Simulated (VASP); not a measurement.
# Si4Mo (Cmmm) in VASP: notebook

Si4Mo is run at these levels: PBE; tasks: single point, relaxation of cell and atoms.

All numbers are computed with VASP 6.6.1; they aren't measurements. Logs are shortened: lines on timing, memory, paths and dates and some standing lists are left out, and cuts for length are marked.

## 1. The cell of the first run

The structure is orthorhombic, space group Cmmm (No. 65). Conventional cell: a = 7.702 Å, b = 7.892 Å, c = 2.701 Å, α = 90.00°, β = 90.00°, γ = 90.00°. Si (site symmetry 2mm) has 7 Si at 2.54 to 3.27 Å and 2 Mo at 2.60 Å within 3.4 Å. Within 3.4 Å of Si (site symmetry m2m) lie 7 Si at 2.54 to 2.81 Å and 1 Mo at 2.54 Å. Mo (site symmetry mmm) has 6 Si at 2.54 to 2.60 Å and 2 Mo at 2.70 Å within 3.4 Å.

The cell was generated, and may not be a known phase.

## 2. Single point, PBE

The input, INCAR:

```
ALGO = Normal
EDIFF = 1E-6
ENCUT = 500
GGA = PE
GGA_COMPAT = F
ISIF = 2
ISMEAR = 0
LASPH = T
LCHARG = F
LREAL = F
LWAVE = F
NBANDS = 23
NELM = 120
PREC = Accurate
SIGMA = 0.2
```

The input, KPOINTS:

```
k-points
0
Gamma
  4 4 5
```

The input, POSCAR:

```
Si4Mo
1.0
    3.9459289022     -3.8508304529      0.0000000000
    3.9459289022      3.8508304529      0.0000000000
    0.0000000000      0.0000000000      2.7014784592
Si Mo
4 1
Direct
    0.7122186905      0.2877813095      0.5000000000
    0.2877813095      0.7122186905      0.5000000000
    0.3222188585      0.3222188585      0.0000000000
    0.6777811415      0.6777811415      0.0000000000
    0.0000000000      0.0000000000      0.0000000000
```

Potentials or basis: VASP PAW PBE potentials, release 64 (Si, Mo_sv).

Launch:

```sh
$ cat potpaw_PBE.64/Si/POTCAR potpaw_PBE.64/Mo_sv/POTCAR > POTCAR
$ mpirun -np 1 vasp_std > vasp.out
```

OUTCAR:

```text
EDIFF = 1E-6
   ENCUT = 500
   GGA = PE
   ISIF = 2
   ISMEAR = 0
   LASPH = T
   LREAL = F
   NELM = 120
   PREC = Accurate

 ion  position               nearest neighbor table
   1  0.712  0.288  0.500-   3 2.54   4 2.54   3 2.54   4 2.54   5 2.60   5 2.60
   2  0.288  0.712  0.500-   3 2.54   4 2.54   3 2.54   4 2.54   5 2.60   5 2.60
   3  0.322  0.322  0.000-   1 2.54   2 2.54   1 2.54   2 2.54   5 2.54   4 2.81
   4  0.678  0.678  0.000-   1 2.54   2 2.54   1 2.54   2 2.54   5 2.54   3 2.81
   5  0.000  0.000  0.000-   3 2.54   4 2.54   1 2.60   2 2.60   1 2.60   2 2.60

  LATTYP: Found a base centered orthorhombic cell.
 ALAT       =     7.7016609058
 B/A-ratio  =     1.0246955690
 C/A-ratio  =     0.3507656975

  Lattice vectors:

 A1 = (  -3.9459289022,  -3.8508304529,   0.0000000000)
 A2 = (   3.9459289022,  -3.8508304529,   0.0000000000)
 A3 = (   0.0000000000,   0.0000000000,   2.7014784592)

Analysis of symmetry for initial positions (statically):
=====================================================================
 Subroutine PRICEL returns:
 Original cell was already a primitive cell.

 Routine SETGRP: Setting up the symmetry group for a
 base centered orthorhombic supercell.

 Subroutine GETGRP returns: Found  8 space group operations
 (whereof  8 operations were pure point group operations)
 out of a pool of  8 trial point group operations.

The static configuration has the point symmetry D_2h.

Analysis of symmetry for dynamics (positions and initial velocities):
=====================================================================
 Subroutine PRICEL returns:
 Original cell was already a primitive cell.

 Routine SETGRP: Setting up the symmetry group for a
 base centered orthorhombic supercell.

 Subroutine GETGRP returns: Found  8 space group operations
 (whereof  8 operations were pure point group operations)
 out of a pool of  8 trial point group operations.

The dynamic configuration has the point symmetry D_2h.

 Subroutine INISYM returns: Found  8 space group operations
 (whereof  8 operations are pure point group operations),
 and found     1 'primitive' translations

----------------------------------------------------------------------------------------

                                     Primitive cell

  volume of cell :      82.0985

  direct lattice vectors                    reciprocal lattice vectors
     3.945928902 -3.850830453  0.000000000     0.126712876 -0.129842123  0.000000000
     3.945928902  3.850830453  0.000000000     0.126712876  0.129842123  0.000000000
     0.000000000  0.000000000  2.701478459     0.000000000  0.000000000  0.370167675

  length of vectors
     5.513551494  5.513551494  2.701478459     0.181425273  0.181425273  0.370167675

  position of ions in fractional coordinates (direct lattice)
     0.712218691  0.287781309  0.500000000
     0.287781309  0.712218691  0.500000000
     0.322218859  0.322218859  0.000000000
     0.677781141  0.677781141  0.000000000
     0.000000000  0.000000000  0.000000000

  ion indices of the primitive-cell ions
   primitive index   ion index
                 1           1
                 2           2
                 3           3
                 4           4
                 5           5

----------------------------------------------------------------------------------------

 KPOINTS: k-points

Automatic generation of k-mesh.
 Grid dimensions read from file:
 generate k-points for:    4    4    5

 Generating k-lattice:

  Cartesian coordinates                     Fractional coordinates (reciprocal lattice)
     0.031678219 -0.032460531  0.000000000     0.250000000  0.000000000  0.000000000
     0.031678219  0.032460531  0.000000000     0.000000000  0.250000000  0.000000000
     0.000000000  0.000000000  0.074033535     0.000000000  0.000000000  0.200000000

  Length of vectors
     0.045356318  0.045356318  0.074033535

  Shift w.r.t. Gamma in fractional coordinates (k-lattice)
     0.000000000  0.000000000  0.000000000

 Subroutine IBZKPT returns following result:
 ===========================================

 Found     21 irreducible k-points:

 Following reciprocal coordinates:
            Coordinates               Weight
  0.000000  0.000000  0.000000      1.000000
  0.250000  0.000000  0.000000      4.000000
  0.500000  0.000000  0.000000      2.000000
  0.250000  0.250000  0.000000      2.000000
  0.500000  0.250000  0.000000      4.000000
 -0.250000  0.250000  0.000000      2.000000
[... 13 lines left out ...]
 -0.250000  0.250000  0.400000      4.000000
  0.500000  0.500000  0.400000      2.000000
   k-points           NKPTS =     21   k-points in BZ     NKDIM =     21   number of bands    NBANDS=     23
   number of dos      NEDOS =    301   number of ions     NIONS =      5
   total plane-waves  NPLWV =  32000
   dimension x,y,z NGX =    40 NGY =   40 NGZ =   20
   dimension x,y,z NGXF=    80 NGYF=   80 NGZF=   40
   ions per type =               4   1
   NGX,Y,Z   is equivalent  to a cutoff of  12.06, 12.06, 12.31 a.u.
   NGXF,Y,Z  is equivalent  to a cutoff of  24.12, 24.12, 24.62 a.u.
 SYSTEM =  unknown system
   PREC   = accura    normal or accurate (medium, high low for compatibility)
   ISTART =      0    job   : 0-new  1-cont  2-samecut
   ICHARG =      2    charge: 1-file 2-atom 10-const
   ISPIN  =      1    spin polarized calculation?
   LNONCOLLINEAR =      F non collinear calculations
   LSORBIT =      F    spin-orbit coupling
   LASPH  =      T    aspherical Exc in radial PAW
   ENCUT  =  500.0 eV  36.75 Ry    6.06 a.u.  10.05 10.05  4.93*2*pi/ulx,y,z
   NELM   =    120;   NELMIN=  2; NELMDL= -5     # of ELM steps
   EDIFF  = 0.1E-05   stopping-criterion for ELM
   LREAL  =      F    real-space projection
   EDIFFG = 0.1E-04   stopping-criterion for IOM
   NSW    =      0    number of steps for IOM
   IBRION =     -1    ionic relax: 0-MD 1-quasi-New 2-CG
   NFREE  =      0    steps in history (QN), initial steepest desc. (CG)
   ISIF   =      2    stress and relaxation
   ISYM   =      2    0-nonsym 1-usesym 2-fastsym
   POTIM  = 0.5000    time-step for ionic-motion
   TEBEG  =    0.0;   TEEND  =   0.0 temperature during run
   PSTRESS=    0.0 pullay stress
   NELECT =      30.0000    total number of electrons
   NUPDOWN=      -1.0000    fix difference up-down
   EMIN   =  10.00;   EMAX   =-10.00  energy-range for DOS
   EFERMI =   0.00;   METHOD = LEGACY
   ISMEAR =     0;   SIGMA  =   0.20  broadening in eV -4-tet -1-fermi 0-gaus
   EFERMI_NEDOS =   21; number of points for ismear=-14 and -15
   IALGO  =     38    algorithm
   IMIX   =      4    mixing-type and parameters
     AMIX     =   0.40;   BMIX     =  1.00
     AMIX_MAG =   1.60;   BMIX_MAG =  1.00
  volume/ion in A,a.u.               =      16.42       110.81
  Fermi-wavevector in a.u.,A,eV,Ry     =   1.170407  2.211748 18.637971  1.369852
  Thomas-Fermi vector in A             =   2.306866
   LORBIT       =      0    0 simple, 1 ext, 2 COOP (PROOUT), +10 PAW based schemes
   GGA     = PE    functional components
   LHFCALC =     F    Hartree Fock is set to
   AEXX    =    0.0000 exact exchange contribution
   IVDW    =     0    specifies the selected vdW correction
   LEPSILON=     F    determine dielectric tensor
   LRPA    =     F    only Hartree local field effects (RPA)
 non-spin polarized calculation
 Gauss-broadening in eV      SIGMA  =   0.20
  energy-cutoff  :      500.00
  volume of cell :       82.10
 maximum number of plane-waves:      2105
   NGX = 21   NGY = 21   NGZ =  9

 number of electron      29.9999996 magnetization

 Free energy of the ion-electron system (eV)
  ---------------------------------------------------
  ext. energy  EPLUGINS =         0.00000000
  ---------------------------------------------------
  free energy    TOTEN  =       -31.03505364 eV

  energy without entropy =      -30.98347303  energy(sigma->0) =      -31.00926334

 E-fermi :   8.7939     XC(G=0): -10.9766

 val. band max:        8.7279424760   @ k =   0.5000   0.5000   0.0000
 cond. band min:       8.8088782274   @ k =   0.2500   0.0000   0.2000
 fundamental gap:      0.0809357514
 Fermi energy:         8.7938844468

 k-point     1 :       0.0000    0.0000    0.0000
  band No.  band energies     occupation
      1     -51.9634      2.00000
      2     -26.0943      2.00000
      3     -26.0850      2.00000
      4     -25.5622      2.00000
      5      -4.4918      2.00000
      6      -0.3902      2.00000
[... 15 lines left out ...]
     22      16.1574      0.00000
     23      16.7577      0.00000

 k-point     2 :       0.2500    0.0000    0.0000
  band No.  band energies     occupation
      1     -51.9634      2.00000
      2     -26.0944      2.00000
      3     -26.0851      2.00000
      4     -25.5622      2.00000
      5      -4.3339      2.00000
      6      -1.0372      2.00000
[... 15 lines left out ...]
     22      15.2979      0.00000
     23      16.1237      0.00000

 k-point     3 :       0.5000    0.0000    0.0000
  band No.  band energies     occupation
      1     -51.9634      2.00000
      2     -26.0945      2.00000
      3     -26.0852      2.00000
      4     -25.5622      2.00000
      5      -4.1349      2.00000
      6      -1.6328      2.00000
[... 15 lines left out ...]
     22      15.7143      0.00000
     23      15.8384      0.00000

 k-point     4 :       0.2500    0.2500    0.0000
  band No.  band energies     occupation
      1     -51.9634      2.00000
      2     -26.0945      2.00000
      3     -26.0852      2.00000
      4     -25.5622      2.00000
      5      -4.2262      2.00000
      6      -0.8330      2.00000
[... 15 lines left out ...]
     22      15.1036      0.00000
     23      15.5893      0.00000

 k-point     5 :       0.5000    0.2500    0.0000
  band No.  band energies     occupation
      1     -51.9634      2.00000
      2     -26.0946      2.00000
      3     -26.0853      2.00000
      4     -25.5622      2.00000
      5      -4.0614      2.00000
      6      -1.4024      2.00000
[... 15 lines left out ...]
     22      15.0061      0.00000
     23      16.3111      0.00000

 k-point     6 :      -0.2500    0.2500    0.0000
  band No.  band energies     occupation
      1     -51.9634      2.00000
      2     -26.0945      2.00000
      3     -26.0852      2.00000
      4     -25.5622      2.00000
      5      -4.1922      2.00000
      6      -1.2696      2.00000
[... 15 lines left out ...]
     22      14.7724      0.00000
     23      16.0336      0.00000

 k-point     7 :       0.5000    0.5000    0.0000
  band No.  band energies     occupation
      1     -51.9634      2.00000
      2     -26.0946      2.00000
      3     -26.0854      2.00000
      4     -25.5622      2.00000
      5      -3.9797      2.00000
      6      -1.1491      2.00000
[... 275 lines left out ...]
     22      12.6445      0.00000
     23      13.8700      0.00000

 k-point    18 :       0.2500    0.2500    0.4000
  band No.  band energies     occupation
      1     -51.8480      2.00000
      2     -26.5057      2.00000
      3     -25.9845      2.00000
      4     -25.9602      2.00000
      5      -1.0994      2.00000
      6       1.7739      2.00000
[... 15 lines left out ...]
     22      12.7511      0.00000
     23      13.5042      0.00000

 k-point    19 :       0.5000    0.2500    0.4000
  band No.  band energies     occupation
      1     -51.8480      2.00000
      2     -26.5057      2.00000
      3     -25.9846      2.00000
      4     -25.9603      2.00000
      5      -0.9688      2.00000
      6       1.5538      2.00000
[... 15 lines left out ...]
     22      12.6850      0.00000
     23      13.2594      0.00000

 k-point    20 :      -0.2500    0.2500    0.4000
  band No.  band energies     occupation
      1     -51.8480      2.00000
      2     -26.5057      2.00000
      3     -25.9845      2.00000
      4     -25.9603      2.00000
      5      -1.1062      2.00000
      6       1.8611      2.00000
[... 15 lines left out ...]
     22      12.7267      0.00000
     23      13.5505      0.00000

 k-point    21 :       0.5000    0.5000    0.4000
  band No.  band energies     occupation
      1     -51.8480      2.00000
      2     -26.5057      2.00000
      3     -25.9846      2.00000
      4     -25.9603      2.00000
      5      -0.8612      2.00000
      6       1.4887      2.00000
[... 15 lines left out ...]
     22      12.7132      0.00000
     23      12.8490      0.00000

------------------------ aborting loop because EDIFF is reached ----------------------------------------

  FORCE on cell =-STRESS in cart. coord.  units (eV):
  Direction    XX          YY          ZZ          XY          YZ          ZX
  --------------------------------------------------------------------------------------
  -------------------------------------------------------------------------------------
  Total        0.1724337      0.0033792     -0.0555536      0.0000000      0.0000000      0.0000000
  in kB        3.3650975      0.0659460     -1.0841456      0.0000000      0.0000000      0.0000000
  external PRESSURE =       0.7822993 kB  Pullay stress =       0.0000000 kB

 VOLUME and BASIS-vectors are now :
 -----------------------------------------------------------------------------
  energy-cutoff  :      500.00
  volume of cell :       82.10
      direct lattice vectors                 reciprocal lattice vectors
     3.945928902 -3.850830453  0.000000000     0.126712876 -0.129842123  0.000000000
     3.945928902  3.850830453  0.000000000     0.126712876  0.129842123  0.000000000
     0.000000000  0.000000000  2.701478459     0.000000000  0.000000000  0.370167675

 POSITION                                       TOTAL-FORCE (eV/Angst)
 -----------------------------------------------------------------------------------
      3.94593     -1.63444      1.35074         0.000000      0.046332      0.000000
      3.94593      1.63444      1.35074         0.000000     -0.046332     -0.000000
      2.54291      0.00000      0.00000         0.020814      0.000000      0.000000
      5.34895      0.00000      0.00000        -0.020814      0.000000     -0.000000
      0.00000      0.00000      0.00000         0.000000      0.000000     -0.000000
 -----------------------------------------------------------------------------------
    total drift:                                0.000000     -0.000000     -0.000000

  FREE ENERGIE OF THE ION-ELECTRON SYSTEM (eV)
  ---------------------------------------------------
  free  energy   TOTEN  =       -31.0350536389 eV

  energy  without entropy=      -30.9834730333  energy(sigma->0) =      -31.00926334
```

It took 30 s on 1 thread of Intel Xeon (Emerald Rapids), shared host; peak memory 0.19 GiB.

Results:

| Quantity | Value |
| --- | --- |
| Free energy | -31.0351 eV |
| Pressure | 0.1 GPa |
| Largest force | 0.046 eV/Å |
| Band gap on the k mesh | zero (bands 15 and 16 overlap by 1.95 eV) |

Forces in eV/Å, atoms in the order of the input:
```
Si   0.000  0.046  0.000
Si   0.000 -0.046  0.000
Si   0.021  0.000  0.000
Si  -0.021  0.000  0.000
Mo   0.000  0.000  0.000
```

Caveat: the k points lie up to 0.47 Å⁻¹ apart, too coarse for converged energies and pressures of a metal.

## 3. Relaxation of cell and atoms, PBE

This run uses another cell than the first one, of 14.26 Å³/atom.

The input, INCAR:

```
PREC = Accurate ; ENCUT = 500
EDIFF = 1E-7 ; ISMEAR = 0
SIGMA = 0.2 ; LREAL = F
LASPH = T ; NELM = 120
ALGO = Normal ; ISIF = 3
LWAVE = F ; LCHARG = F
GGA = PE ; IBRION = 2
NSW = 36 ; EDIFFG = -0.08
GGA_COMPAT = F ; NELMIN = 4
```

The input, KPOINTS:

```
regular mesh
0
Gamma
  4 4 5
```

The input, POSCAR:

```
Si4Mo
1.0
    3.3564762000     -3.5245329700      0.0000000000
    3.3564762000      3.5245329700      0.0000000000
    0.0000000000      0.0000000000      3.0140131700
Si Mo
4 1
Direct
    0.8105999900      0.1894000100      0.5000000000
    0.1894000100      0.8105999900      0.5000000000
    0.2852000000      0.2852000000      0.0000000000
    0.7148000000      0.7148000000      0.0000000000
    0.0000000000      0.0000000000      0.0000000000
```

Potentials or basis: VASP PAW PBE potentials, release 64 (Si, Mo_sv).

Launch:

```sh
$ cat potpaw_PBE.64/Si/POTCAR potpaw_PBE.64/Mo_sv/POTCAR > POTCAR
$ mpirun -np 1 vasp_std > vasp.out
```

Wall time 8.8 min (1 thread of Intel Xeon (Emerald Rapids), shared host); peak memory 0.19 GiB.

Results (log left out):

- Free energy: -31.0268 eV
- Relaxed volume: 16.41 Å³/atom
- Relaxed cell: a = 5.515 Å, b = 5.515 Å, c = 2.699 Å, α = 90.00°, β = 90.00°, γ = 88.35°
- Space group after relaxing (to 0.1 Å): Cmmm (No. 65)
- Energy gained by relaxing: 2598.8 meV/atom
- Ionic steps: 23
- Pressure after relaxing: 0.1 GPa
- Largest force after relaxing: 0.016 eV/Å
- Band gap on the k mesh: zero (bands 15 and 16 overlap by 1.97 eV)

Forces on the atoms (eV/Å):
```
Si   0.000  0.016  0.000
Si   0.000 -0.016  0.000
Si   0.013  0.000  0.000
Si  -0.013  0.000  0.000
Mo   0.000  0.000  0.000
```

Stress tensor (GPa, compression positive):
```
-0.04  0.00  0.00
 0.00  0.25  0.00
 0.00  0.00 -0.05
```

Step by step:
```csv
step,energy change (eV),largest force (eV/Å),pressure (GPa),volume (Å³)
1,0.0000,13.2999,87.23,71.31
2,-2.5575,0.5365,-12.63,184.70
3,-4.9496,0.8879,-15.71,159.26
4,-7.2780,1.0103,-17.84,138.89
5,-11.1922,1.2632,-9.63,101.42
6,-11.1403,2.8744,0.69,92.13
7,-11.2852,1.9224,-5.71,97.16
8,-11.2839,2.0207,-5.09,96.59
9,-11.8894,1.3145,-2.33,90.25
10,-12.0447,0.6251,1.41,85.84
11,-12.4347,0.9600,2.07,83.46
12,-12.1249,3.3573,13.83,77.14
13,-12.6369,1.4183,3.69,81.71
14,-12.6102,2.1366,7.05,79.77
15,-12.6637,1.6734,5.05,80.83
16,-12.8026,0.8089,-4.46,85.84
17,-12.8398,0.9648,-1.75,84.16
18,-12.9486,0.3473,-0.53,82.77
19,-12.9694,0.3504,0.63,81.85
20,-12.9865,0.1936,-0.26,82.33
21,-12.9910,0.0710,-0.94,82.74
22,-12.9907,0.0496,1.12,81.35
23,-12.9939,0.0161,0.05,82.05
```

Final structure:
```xyz
5
Lattice="3.9552 -3.8431 0.0000 3.9552 3.8431 0.0000 0.0000 0.0000 2.6990" Properties=species:S:1:pos:R:3 pbc="T T T"
Si    3.9552   -1.6240    1.3495
Si    3.9552    1.6240    1.3495
Si    2.5442    0.0000    0.0000
Si    5.3662    0.0000    0.0000
Mo    0.0000    0.0000    0.0000
```

Levels at points of the mesh, in eV from the Fermi level:
| k point | band 11 | band 12 | band 13 | band 14 | band 15 | band 16 | band 17 | band 18 | band 19 |
| --- | --- | --- | --- | --- | --- | --- | --- | --- | --- |
| (0.00, 0.00, 0.00) | -3.07 | -2.27 | -2.02 | 0.22 | 1.29 | 1.86 | 1.91 | 2.84 | 4.55 |
| (0.50, 0.00, 0.00) | -3.05 | -2.56 | -2.28 | -1.70 | 1.26 | 1.84 | 3.10 | 3.79 | 4.67 |
| (0.50, 0.50, 0.00) | -2.59 | -1.80 | -1.10 | -0.13 | 0.99 | 1.17 | 1.26 | 1.83 | 2.27 |

Caveat: the k points lie up to 0.47 Å⁻¹ apart in the final cell, too coarse for converged energies and pressures of a metal; the volume moved by over 15 % at a fixed basis, so the end points are rough.

The gap in the log of VASP goes by the Fermi energy; the results here count the filled bands.